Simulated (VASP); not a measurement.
# BN (P6_3mc) in VASP: further runs

The runs below take BN through single point, with LDA.

Everything below comes from runs of VASP 6.6.1. Logs are shortened: lines on timing, memory, paths and dates and some standing lists are left out, and cuts for length are marked.

## 1. The cell of the first run

It takes space group P6_3mc (No. 186, hexagonal). Conventional cell: a = 2.550 Å, b = 2.550 Å, c = 4.210 Å, α = 90.00°, β = 90.00°, γ = 120.00°. Within 2.1 Å of B (site symmetry 3m) lie 4 N at 1.56 to 1.57 Å. Within 2.1 Å of N (site symmetry 3m) lie 4 B at 1.56 to 1.57 Å.

## 2. Single point, LDA

Input file INCAR:

```
PREC     = Accurate       # precision mode
ENCUT    = 600            # plane-wave cutoff, eV
EDIFF    = 1E-6           # SCF threshold, eV
ISMEAR   = 0              # smearing method
SIGMA    = 0.1            # smearing width, eV
LREAL    = F              # projectors in reciprocal space
LASPH    = T              # aspherical terms in the spheres
NELM     = 120            # most SCF steps
ALGO     = Normal         # electronic algorithm
ISIF     = 2              # what is computed and relaxed
LWAVE    = F              # write WAVECAR
LCHARG   = F              # write CHGCAR
GGA      = CA             # functional
NBANDS   = 16             # bands
GGA_COMPAT= F
```

Input file KPOINTS:

```
regular mesh
0
Gamma
  9 9 4
```

Input file POSCAR:

```
BN
1.0
    2.5500000000      0.0000000000      0.0000000000
   -1.2750000000      2.2083647797      0.0000000000
    0.0000000000      0.0000000000      4.2100000000
B N
2 2
Direct
    0.3333333333      0.6666666667      0.0000000000
    0.6666666667      0.3333333333      0.5000000000
    0.3333333333      0.6666666667      0.3740000000
    0.6666666667      0.3333333333      0.8740000000
```

Potentials or basis: VASP PAW LDA potentials, release 64 (B, N).

Started as:

```bash
$ cat potpaw_LDA.64/B/POTCAR potpaw_LDA.64/N/POTCAR > POTCAR
$ mpirun -np 1 vasp_std > vasp.out
```

OUTCAR:

```text
PREC = Accurate
   ENCUT = 600
   EDIFF = 1E-6
   ISMEAR = 0
   LREAL = F
   LASPH = T
   NELM = 120
   ISIF = 2
   GGA = CA

 ion  position               nearest neighbor table
   1  0.333  0.667  0.000-   4 1.56   4 1.56   4 1.56   3 1.57
   2  0.667  0.333  0.500-   3 1.56   3 1.56   3 1.56   4 1.57
   3  0.333  0.667  0.374-   2 1.56   2 1.56   2 1.56   1 1.57
   4  0.667  0.333  0.874-   1 1.56   1 1.56   1 1.56   2 1.57

  LATTYP: Found a hexagonal cell.
 ALAT       =     2.5500000000
 C/A-ratio  =     1.6509803922

  Lattice vectors:

 A1 = (   2.5500000000,   0.0000000000,   0.0000000000)
 A2 = (  -1.2750000000,   2.2083647797,   0.0000000000)
 A3 = (   0.0000000000,   0.0000000000,   4.2100000000)

Analysis of symmetry for initial positions (statically):
=====================================================================
 Subroutine PRICEL returns:
 Original cell was already a primitive cell.

 Routine SETGRP: Setting up the symmetry group for a
 hexagonal supercell.

 Subroutine GETGRP returns: Found 12 space group operations
 (whereof  6 operations were pure point group operations)
 out of a pool of 24 trial point group operations.

The static configuration has the point symmetry C_3v.
 The point group associated with its full space group is C_6v.

Analysis of symmetry for dynamics (positions and initial velocities):
=====================================================================
 Subroutine PRICEL returns:
 Original cell was already a primitive cell.

 Routine SETGRP: Setting up the symmetry group for a
 hexagonal supercell.

 Subroutine GETGRP returns: Found 12 space group operations
 (whereof  6 operations were pure point group operations)
 out of a pool of 24 trial point group operations.

The dynamic configuration has the point symmetry C_3v.
 The point group associated with its full space group is C_6v.

 Subroutine INISYM returns: Found 12 space group operations
 (whereof  6 operations are pure point group operations),
 and found     1 'primitive' translations

----------------------------------------------------------------------------------------

                                     Primitive cell

  volume of cell :      23.7079

  direct lattice vectors                    reciprocal lattice vectors
     2.550000000  0.000000000  0.000000000     0.392156863  0.226411870  0.000000000
    -1.275000000  2.208364780  0.000000000     0.000000000  0.452823741  0.000000000
     0.000000000  0.000000000  4.210000000     0.000000000  0.000000000  0.237529691

  length of vectors
     2.550000000  2.550000000  4.210000000     0.452823741  0.452823741  0.237529691

  position of ions in fractional coordinates (direct lattice)
     0.333333333  0.666666667  0.000000000
     0.666666667  0.333333333  0.500000000
     0.333333333  0.666666667  0.374000000
     0.666666667  0.333333333  0.874000000

  ion indices of the primitive-cell ions
   primitive index   ion index
                 1           1
                 2           2
                 3           3
                 4           4

----------------------------------------------------------------------------------------

 KPOINTS: regular mesh

Automatic generation of k-mesh.
 Grid dimensions read from file:
 generate k-points for:    9    9    4

 Generating k-lattice:

  Cartesian coordinates                     Fractional coordinates (reciprocal lattice)
     0.043572985  0.025156874  0.000000000     0.111111111  0.000000000  0.000000000
     0.000000000  0.050313749  0.000000000     0.000000000  0.111111111  0.000000000
     0.000000000  0.000000000  0.059382423     0.000000000  0.000000000  0.250000000

  Length of vectors
     0.050313749  0.050313749  0.059382423

  Shift w.r.t. Gamma in fractional coordinates (k-lattice)
     0.000000000  0.000000000  0.000000000

 Subroutine IBZKPT returns following result:
 ===========================================

 Found     36 irreducible k-points:

 Following reciprocal coordinates:
            Coordinates               Weight
  0.000000  0.000000  0.000000      1.000000
  0.111111  0.000000  0.000000      6.000000
  0.222222  0.000000  0.000000      6.000000
  0.333333  0.000000  0.000000      6.000000
  0.444444  0.000000  0.000000      6.000000
  0.111111  0.111111  0.000000      6.000000
[... 16 lines left out ...]
  0.333333  0.222222  0.250000     24.000000
  0.333333  0.333333  0.250000      4.000000
 [... further k-points ...]
   k-points           NKPTS =     36   k-points in BZ     NKDIM =     36   number of bands    NBANDS=     16
   number of dos      NEDOS =    301   number of ions     NIONS =      4
   total plane-waves  NPLWV =  14400
   dimension x,y,z NGX =    20 NGY =   20 NGZ =   36
   dimension x,y,z NGXF=    40 NGYF=   40 NGZF=   72
   ions per type =               2   2
   NGX,Y,Z   is equivalent  to a cutoff of  13.04, 13.04, 14.22 a.u.
   NGXF,Y,Z  is equivalent  to a cutoff of  26.08, 26.08, 28.43 a.u.
 SYSTEM =  unknown system
   PREC   = accura    normal or accurate (medium, high low for compatibility)
   ISTART =      0    job   : 0-new  1-cont  2-samecut
   ICHARG =      2    charge: 1-file 2-atom 10-const
   ISPIN  =      1    spin polarized calculation?
   LNONCOLLINEAR =      F non collinear calculations
   LSORBIT =      F    spin-orbit coupling
   LASPH  =      T    aspherical Exc in radial PAW
   ENCUT  =  600.0 eV  44.10 Ry    6.64 a.u.   5.09  5.09  8.41*2*pi/ulx,y,z
   NELM   =    120;   NELMIN=  2; NELMDL= -5     # of ELM steps
   EDIFF  = 0.1E-05   stopping-criterion for ELM
   LREAL  =      F    real-space projection
   EDIFFG = 0.1E-04   stopping-criterion for IOM
   NSW    =      0    number of steps for IOM
   IBRION =     -1    ionic relax: 0-MD 1-quasi-New 2-CG
   NFREE  =      0    steps in history (QN), initial steepest desc. (CG)
   ISIF   =      2    stress and relaxation
   ISYM   =      2    0-nonsym 1-usesym 2-fastsym
   POTIM  = 0.5000    time-step for ionic-motion
   TEBEG  =    0.0;   TEEND  =   0.0 temperature during run
   PSTRESS=    0.0 pullay stress
   NELECT =      16.0000    total number of electrons
   NUPDOWN=      -1.0000    fix difference up-down
   EMIN   =  10.00;   EMAX   =-10.00  energy-range for DOS
   EFERMI =   0.00;   METHOD = LEGACY
   ISMEAR =     0;   SIGMA  =   0.10  broadening in eV -4-tet -1-fermi 0-gaus
   EFERMI_NEDOS =   21; number of points for ismear=-14 and -15
   IALGO  =     38    algorithm
   IMIX   =      4    mixing-type and parameters
     AMIX     =   0.40;   BMIX     =  1.00
     AMIX_MAG =   1.60;   BMIX_MAG =  1.00
  volume/ion in A,a.u.               =       5.93        40.00
  Fermi-wavevector in a.u.,A,eV,Ry     =   1.435987  2.713622 28.056005  2.062058
  Thomas-Fermi vector in A             =   2.555225
   LORBIT       =      0    0 simple, 1 ext, 2 COOP (PROOUT), +10 PAW based schemes
   GGA     = CA    functional components
   LHFCALC =     F    Hartree Fock is set to
   AEXX    =    0.0000 exact exchange contribution
   IVDW    =     0    specifies the selected vdW correction
   LEPSILON=     F    determine dielectric tensor
   LRPA    =     F    only Hartree local field effects (RPA)
 non-spin polarized calculation
 Gauss-broadening in eV      SIGMA  =   0.10
  energy-cutoff  :      600.00
  volume of cell :       23.71
 maximum number of plane-waves:       807
   NGX = 11   NGY = 11   NGZ = 17

 number of electron      16.0000001 magnetization

 Free energy of the ion-electron system (eV)
  ---------------------------------------------------
  ext. energy  EPLUGINS =         0.00000000
  ---------------------------------------------------
  free energy    TOTEN  =       -38.74024097 eV

  energy without entropy =      -38.74024097  energy(sigma->0) =      -38.74024097

 E-fermi :   8.0163     XC(G=0): -13.0798

 val. band max:        7.5124197254   @ k =   0.0000   0.0000   0.0000
 cond. band min:      12.4448459919   @ k =   0.3333   0.3333   0.0000
 fundamental gap:      4.9324262666
 Fermi energy:         8.0162879785

 k-point     1 :       0.0000    0.0000    0.0000
  band No.  band energies     occupation
      1     -12.7036      2.00000
      2      -8.4862      2.00000
      3      -3.4133      2.00000
      4       5.3675      2.00000
      5       5.3675      2.00000
      6       7.2087      2.00000
[... 8 lines left out ...]
     15      19.2450      0.00000
     16      23.4648      0.00000

 k-point     2 :       0.1111    0.0000    0.0000
  band No.  band energies     occupation
      1     -12.4355      2.00000
      2      -8.2809      2.00000
      3      -3.1492      2.00000
      4       4.2060      2.00000
      5       4.8884      2.00000
      6       6.5497      2.00000
[... 8 lines left out ...]
     15      19.9955      0.00000
     16      23.0602      0.00000

 k-point     3 :       0.2222    0.0000    0.0000
  band No.  band energies     occupation
      1     -11.6463      2.00000
      2      -7.7211      2.00000
      3      -2.3760      2.00000
      4       1.7280      2.00000
      5       3.9184      2.00000
      6       4.4037      2.00000
[... 8 lines left out ...]
     15      21.7666      0.00000
     16      22.4810      0.00000

 k-point     4 :       0.3333    0.0000    0.0000
  band No.  band energies     occupation
      1     -10.4009      2.00000
      2      -7.0756      2.00000
      3      -1.2064      2.00000
      4      -0.6527      2.00000
      5       2.0506      2.00000
      6       3.0520      2.00000
[... 8 lines left out ...]
     15      23.1770      0.00000
     16      23.6672      0.00000
[... 324 lines left out ...]
 k-point    22 :       0.2222    0.2222    0.2500
  band No.  band energies     occupation
      1      -9.3849      2.00000
      2      -7.3926      2.00000
      3      -0.9928      2.00000
      4       0.1031      2.00000
      5       1.5407      2.00000
      6       1.7342      2.00000
[... 8 lines left out ...]
     15      22.5528      0.00000
     16      23.2916      0.00000

 k-point    23 :       0.3333    0.2222    0.2500
  band No.  band energies     occupation
      1      -8.1141      2.00000
      2      -7.0594      2.00000
      3      -1.7149      2.00000
      4      -0.7276      2.00000
      5       0.3492      2.00000
      6       2.1596      2.00000
[... 8 lines left out ...]
     15      23.0281      0.00000
     16      23.9386      0.00000

 k-point    24 :       0.3333    0.3333    0.2500
  band No.  band energies     occupation
      1      -7.2720      2.00000
      2      -7.2720      2.00000
      3      -1.3885      2.00000
      4      -0.6601      2.00000
      5      -0.6601      2.00000
      6       1.2298      2.00000
[... 8 lines left out ...]
     15      23.7199      0.00000
     16      23.7199      0.00000

 [... further k-points ...]

------------------------ aborting loop because EDIFF is reached ----------------------------------------

  FORCE on cell =-STRESS in cart. coord.  units (eV):
  Direction    XX          YY          ZZ          XY          YZ          ZX
  --------------------------------------------------------------------------------------
  -------------------------------------------------------------------------------------
  Total       -1.6673877     -1.6673877     -1.3747907      0.0000000      0.0000000      0.0000000
  in kB     -112.6818794   -112.6818794    -92.9082053      0.0000000      0.0000000      0.0000000
  external PRESSURE =    -106.0906547 kB  Pullay stress =       0.0000000 kB

 VOLUME and BASIS-vectors are now :
 -----------------------------------------------------------------------------
  energy-cutoff  :      600.00
  volume of cell :       23.71
      direct lattice vectors                 reciprocal lattice vectors
     2.550000000  0.000000000  0.000000000     0.392156863  0.226411870  0.000000000
    -1.275000000  2.208364780  0.000000000     0.000000000  0.452823741  0.000000000
     0.000000000  0.000000000  4.210000000     0.000000000  0.000000000  0.237529691

 POSITION                                       TOTAL-FORCE (eV/Angst)
 -----------------------------------------------------------------------------------
     -0.00000      1.47224      0.00000         0.000000     -0.000000     -0.061982
      1.27500      0.73612      2.10500        -0.000000      0.000000     -0.061982
     -0.00000      1.47224      1.57454        -0.000000     -0.000000      0.061982
      1.27500      0.73612      3.67954        -0.000000      0.000000      0.061982
 -----------------------------------------------------------------------------------
    total drift:                                0.000000      0.000000     -0.000524

  FREE ENERGIE OF THE ION-ELECTRON SYSTEM (eV)
  ---------------------------------------------------
  free  energy   TOTEN  =       -38.7402409748 eV

  energy  without entropy=      -38.7402409748  energy(sigma->0) =      -38.74024097
```

It took 23 s on 1 thread of Intel Xeon 8259CL, shared host; peak memory 0.13 GiB.

Results:

```yaml
Free_energy: -38.7402 eV
Pressure: -10.6 GPa
Largest_force: 0.062 eV/Å
Band_gap_on_the_k_mesh: 4.93 eV (least direct gap 8.11 eV)
```

Forces on the atoms (eV/Å):
```
B    0.000  0.000 -0.062
B    0.000  0.000 -0.062
N    0.000  0.000  0.062
N    0.000  0.000  0.062
```

Caveat: the cell stands under tension.

## 3. Single point, LDA

This run uses another cell than the first one, of 5.75 Å³/atom.

Input file INCAR:

```
ALGO = Normal
EDIFF = 1E-6
ENCUT = 600
GGA_COMPAT = F
ISIF = 2
ISMEAR = 0
LASPH = T
LCHARG = F
LREAL = F
LWAVE = F
NBANDS = 16
NELM = 120
PREC = Accurate
SIGMA = 0.1
```

Input file KPOINTS:

```
k-points
0
Gamma
  9 9 6
```

Input file POSCAR:

```
BN
1.0
    2.5231052616      0.0000000000      0.0000000000
   -1.2615526308      2.1850732530      0.0000000000
    0.0000000000      0.0000000000      4.1752672234
B N
2 2
Direct
    0.3333333333      0.6666666667     -0.0001461616
    0.6666666667      0.3333333333      0.4998538384
    0.3333333333      0.6666666667      0.3741461616
    0.6666666667      0.3333333333      0.8741461616
```

Potentials or basis: VASP PAW LDA potentials, release 64 (B, N).

Started as:

```bash
$ cat potpaw_LDA.64/B/POTCAR potpaw_LDA.64/N/POTCAR > POTCAR
$ mpirun -np 1 vasp_std > vasp.out
```

OUTCAR:

```text
EDIFF = 1E-6
   ENCUT = 600
   ISIF = 2
   ISMEAR = 0
   LASPH = T
   LREAL = F
   NELM = 120
   PREC = Accurate

 ion  position               nearest neighbor table
   1  0.333  0.667  1.000-   4 1.55   4 1.55   4 1.55   3 1.56
   2  0.667  0.333  0.500-   3 1.55   3 1.55   3 1.55   4 1.56
   3  0.333  0.667  0.374-   2 1.55   2 1.55   2 1.55   1 1.56
   4  0.667  0.333  0.874-   1 1.55   1 1.55   1 1.55   2 1.56

  LATTYP: Found a hexagonal cell.
 ALAT       =     2.5231052616
 C/A-ratio  =     1.6548129351

  Lattice vectors:

 A1 = (   2.5231052616,   0.0000000000,   0.0000000000)
 A2 = (  -1.2615526308,   2.1850732530,   0.0000000000)
 A3 = (   0.0000000000,   0.0000000000,   4.1752672234)

Analysis of symmetry for initial positions (statically):
=====================================================================
 Subroutine PRICEL returns:
 Original cell was already a primitive cell.

 Routine SETGRP: Setting up the symmetry group for a
 hexagonal supercell.

 Subroutine GETGRP returns: Found 12 space group operations
 (whereof  6 operations were pure point group operations)
[... 173 lines left out ...]
 cond. band min:      12.7840785350   @ k =   0.3333   0.3333   0.0000
 fundamental gap:      4.8965695502
 Fermi energy:         8.3491715878

 k-point     1 :       0.0000    0.0000    0.0000
  band No.  band energies     occupation
      1     -12.6686      2.00000
      2      -8.3329      2.00000
      3      -3.3190      2.00000
      4       5.6982      2.00000
      5       5.6983      2.00000
      6       7.5838      2.00000
[... 433 lines left out ...]
      3      -1.5151      2.00000
      4      -0.0249      2.00000
      5      -0.0249      2.00000
      6       1.8257      2.00000
[... 8 lines left out ...]
     15      24.2234      0.00000
     16      24.2234      0.00000

 [... further k-points ...]

------------------------ aborting loop because EDIFF is reached ----------------------------------------

  FORCE on cell =-STRESS in cart. coord.  units (eV):
  Direction    XX          YY          ZZ          XY          YZ          ZX
  --------------------------------------------------------------------------------------
  -------------------------------------------------------------------------------------
  Total        0.1087708      0.1087708      0.0982477      0.0000000      0.0000000      0.0000000
  in kB        7.5707183      7.5707183      6.8382898      0.0000000      0.0000000      0.0000000
  external PRESSURE =       7.3265754 kB  Pullay stress =       0.0000000 kB

 VOLUME and BASIS-vectors are now :
 -----------------------------------------------------------------------------
  energy-cutoff  :      600.00
  volume of cell :       23.02
      direct lattice vectors                 reciprocal lattice vectors
     2.523105262  0.000000000  0.000000000     0.396337012  0.228825280  0.000000000
    -1.261552631  2.185073253  0.000000000     0.000000000  0.457650561  0.000000000
     0.000000000  0.000000000  4.175267223     0.000000000  0.000000000  0.239505628

 POSITION                                       TOTAL-FORCE (eV/Angst)
 -----------------------------------------------------------------------------------
     -0.00000      1.45672      4.17466        -0.000000     -0.000000     -0.008963
      1.26155      0.72836      2.08702         0.000000      0.000000     -0.008963
     -0.00000      1.45672      1.56216         0.000000     -0.000000      0.008963
      1.26155      0.72836      3.64979        -0.000000      0.000000      0.008963
 -----------------------------------------------------------------------------------
    total drift:                               -0.000000      0.000000     -0.000539

  FREE ENERGIE OF THE ION-ELECTRON SYSTEM (eV)
  ---------------------------------------------------
  free  energy   TOTEN  =       -38.7604379488 eV

  energy  without entropy=      -38.7604379488  energy(sigma->0) =      -38.76043795
```

Wall time 30 s (1 thread of Intel Xeon 8259CL, shared host); peak memory 0.13 GiB.

What came out:

| Item | Value |
| --- | --- |
| Free energy | -38.7604 eV |
| Pressure | 0.7 GPa |
| Largest force | 0.009 eV/Å |
| Band gap on the k mesh | 4.90 eV (least direct gap 8.27 eV) |

Forces on the atoms (eV/Å):
```
B    0.000  0.000 -0.009
B    0.000  0.000 -0.009
N    0.000  0.000  0.009
N    0.000  0.000  0.009
```

A k mesh can miss the band edges.

(Continued in part 2 of 2.)
